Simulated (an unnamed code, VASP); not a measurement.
**CdS in VASP and in the unnamed code**

Contents of INCAR:

```
SYSTEM = CdS
PREC = Accurate
ENCUT = 600
EDIFF = 1E-6
ISMEAR = -1
SIGMA = 0.05
LREAL = .False.
LASPH = .True.
NELM = 60
ALGO = Normal
ISIF = 3
LWAVE = .False.
LCHARG = .False.
GGA = B5
ALDAX = 1.0
AGGAX = 1.0
AGGAC = 1.0
ALDAC = 0.0
IVDW = 12
VDW_S6 = 1.0
VDW_S8 = 2.6996
VDW_A1 = 0.4298
VDW_A2 = 4.2359
IBRION = 2
NSW = 80
EDIFFG = -0.01
```

KPOINTS

```
regular mesh
0
Gamma
  8 8 8
  0 0 0
```

File POSCAR:

```
CdS
1.0
    0.0000000000      2.9165000000      2.9165000000
    2.9165000000      0.0000000000      2.9165000000
    2.9165000000      2.9165000000      0.0000000000
Cd S
1 1
Direct
    0.0000000000      0.0000000000      0.0000000000
    0.7500000000      0.7500000000      0.7500000000
```

The input input.yaml:

```yaml
crystal:
  lattice:
    - [0.0, 2.9165, 2.9165]
    - [2.9165, 0.0, 2.9165]
    - [2.9165, 2.9165, 0.0]
  atoms:
    - { symbol: Cd, position: [0.0, 0.0, 0.0] }
    - { symbol: S, position: [0.75, 0.75, 0.75] }
kpoints:
  mp_grid: { grid: [8, 8, 8] }
scf:
  occupations: { method: fermi_dirac, width: 0.05 }
hamiltonian:
  xc: blyp
  dispersion: d3bj
  pseudopotentials: { kind: all_electron, lapw: { basis_error: 0.001 } }
output:
  forces: true
  stress: true
relax:
  f_tol: 0.01
  max_steps: 60
  cell: {}
```

Alike in both runs: task relaxation of cell and atoms; functional BLYP; dispersion D3(BJ); k mesh 8 × 8 × 8; occupations fermi-dirac, width 0.05 eV; no spin polarisation.

|  | VASP | unnamed code |
| --- | --- | --- |
| version | VASP 6.6.1 | unnamed code |
| potentials or method | VASP PAW PBE potentials, release 64 (Cd, S), cutoff 600 eV | all-electron LAPW, scalar-relativistic |

The unnamed code gave:

- relaxed volume (Å³/atom): 25.23
- relaxed length of the cell vector where the two differ most in proportion (Å): 4.148

Problem. What did VASP give for the same quantities?

Solution. Relaxed volume (Å³/atom): 25.40; relaxed length of the cell vector where the two differ most in proportion (Å): 4.157.

VASP's potentials were made for PBE, not for BLYP. The unnamed code ran all-electron here, and VASP with PAW potentials.

How long it took:

- unnamed code: 17 s of wall time on 1 thread of an Arm Neoverse V2, started by `dft run input.yaml --threads 1 --pin off --max-ram 3072MiB --backend cpu --events-out ev --progress --plain --runs-dir out`.

Each run was timed once on a host shared with other jobs, which can slow it. The unnamed code's time covers its whole relaxation, of 3 steps. The unnamed code was a development build. These times show the scale of the cost.
